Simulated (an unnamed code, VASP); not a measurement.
**Al5InAs6: VASP beside the unnamed code**

```
CELL_PARAMETERS angstrom
0.00000 0.00000 6.72813
0.00000 7.08361 0.00000
-6.13459 -3.54181 0.00000
ATOMIC_POSITIONS crystal
Al 0.50068 0.33333 0.33333
Al 0.50068 0.00000 0.66667
Al 0.00011 0.66667 0.66173
Al 0.00011 0.32839 0.00000
Al 0.00011 0.00494 0.33827
In 0.50177 0.66667 0.00000
As 0.87143 0.33333 0.33333
As 0.87143 0.00000 0.66667
As 0.89814 0.66667 0.00000
As 0.36951 0.66667 0.64734
As 0.36951 0.31400 0.00000
As 0.36951 0.01933 0.35266
```

Alike in both runs: functional PBE; k mesh 6 × 6 × 6; occupations gaussian, width 0.1 eV; no spin polarisation.

The unnamed code relaxed the structure, and its values are those at the end. VASP's run is a single point on that final structure, the one shown.

|  | VASP | unnamed code |
| --- | --- | --- |
| version | VASP 6.6.1 | unnamed code |
| potentials or method | VASP PAW PBE potentials, release 64 (Al, In_d, As), cutoff 520 eV | scalar-relativistic, plane waves, PAW |
| valence electrons in the cell | 58 | 118 |

|  | VASP | unnamed code | unnamed code less VASP |
| --- | --- | --- | --- |
| gap on the k mesh at the Fermi level (eV) | 1.35 | 1.35 | -0.004 |
| least direct gap on the mesh (eV) | 1.35 | 1.35 | -0.004 |
| pressure (GPa) | 0.1 | 0.0 | -0.13 |

VASP's potentials hold 58 valence electrons a cell and the unnamed code's 118, so a difference there can come from the potentials and not from the codes.

Run times:

|  | VASP | unnamed code |
| --- | --- | --- |
| wall time | not given | 212 s |
| run on | 1 core | 2 threads |
| processor | Intel Xeon 6975P-C | Arm Neoverse V1 |
| launch command | `mpirun -np 1 vasp_std > vasp.out` | `dft run input.yaml --threads 2 --pin off --max-ram 5120MiB --backend cpu --events-out ev --progress --plain --runs-dir out` |

Each run was timed once on a host shared with other jobs, which can slow it. The unnamed code's time covers its whole relaxation, of 5 steps. The unnamed code was a development build. These times show the scale of the cost.
